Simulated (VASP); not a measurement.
CsPbCl3:

```xyz
5
Lattice="5.6771 0.0000 0.0000 0.0000 5.6771 0.0000 0.0000 0.0000 5.6771" Properties=species:S:1:pos:R:3 pbc="T T T"
Cs    0.0000    0.0000    0.0000
Pb    2.8385    2.8385    2.8385
Cl    2.8385    2.8385    0.0000
Cl    2.8385    0.0000    2.8385
Cl    0.0000    2.8385    2.8385
```

Base run:

* Program: VASP 6.6.1
* Functional: r2SCAN
* Potentials or basis: VASP PAW PBE potentials, release 64 (Cs_sv, Pb_d, Cl)
* Cutoff: 520 eV
* k mesh: 4 × 4 × 4
* Occupations: gaussian, width 0.01 eV
* Spin: no spin polarisation

Its results: band gap on the k mesh 2.48 eV; pressure 0.0 GPa.

**Question.** The run is repeated on the same cell with these changes: functional from r2SCAN to PBE. What comes out?

**Answer.** Band gap on the k mesh 2.10 eV; pressure 0.7 GPa.

Caveats: spin-orbit coupling is left out, which moves the levels of the heavy elements; the PAW data sets were made with another functional, which shifts forces and pressure a little (at least some runs).

A k mesh can miss the band edges.

Wall-clock times with 5 atoms in the input: PBE single point, 72 s on one MPI rank of Intel Xeon (Emerald Rapids); r2SCAN single point, 98 s on one MPI rank of Intel Xeon 8481C. Launch command: `mpirun -np 1 vasp_std > vasp.out`. Each time covers all that its run computed. The hosts were shared, so the times are rough.
